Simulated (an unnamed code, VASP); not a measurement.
# WC: VASP beside the unnamed code

```
W C
1.0
     2.88428    0.00000    0.00000
    -1.44214    2.49786    0.00000
     0.00000    0.00000    2.81210
W C
1 1
Direct
  0.00000 0.00000 0.00000
  0.66667 0.33333 0.50000
```

Alike in both runs: functional LDA; k mesh 15 × 15 × 12; occupations gaussian, width 0.1 eV; no spin polarisation.

The unnamed code relaxed the structure, and its values are those at the end. VASP's run is a single point on that final structure, the one shown.

|  | VASP | unnamed code |
| --- | --- | --- |
| version | VASP 6.6.1 | unnamed code |
| potentials or method | VASP PAW LDA potentials, release 64 (W_sv, C), cutoff 520 eV | scalar-relativistic, plane waves, PAW |
| valence electrons in the cell | 18 | 18 |

|  | VASP | unnamed code | unnamed code less VASP |
| --- | --- | --- | --- |
| gap on the k mesh at the Fermi level (eV) | none | none | - |
| pressure (GPa) | 2.6 | 0.0 | -2.58 |

LDA's correlation is that of Perdew and Zunger in VASP and of Perdew and Wang (1992) in the unnamed code. A gap of «none» marks a metal or a gap that the smearing closes.

Spin-orbit coupling is off throughout.

Time and hardware:

- unnamed code: 8.7 s of wall time on 4 threads of an Arm Neoverse V1, started by `dft run input.yaml --threads 4 --pin off --max-ram 10240MiB --backend cpu --events-out ev --progress --plain --runs-dir out`.

Each time is that of a single run on a shared host, so it is rough. The unnamed code's time covers its whole relaxation, of 5 steps. The unnamed code was a development build. These times show the scale of the cost.
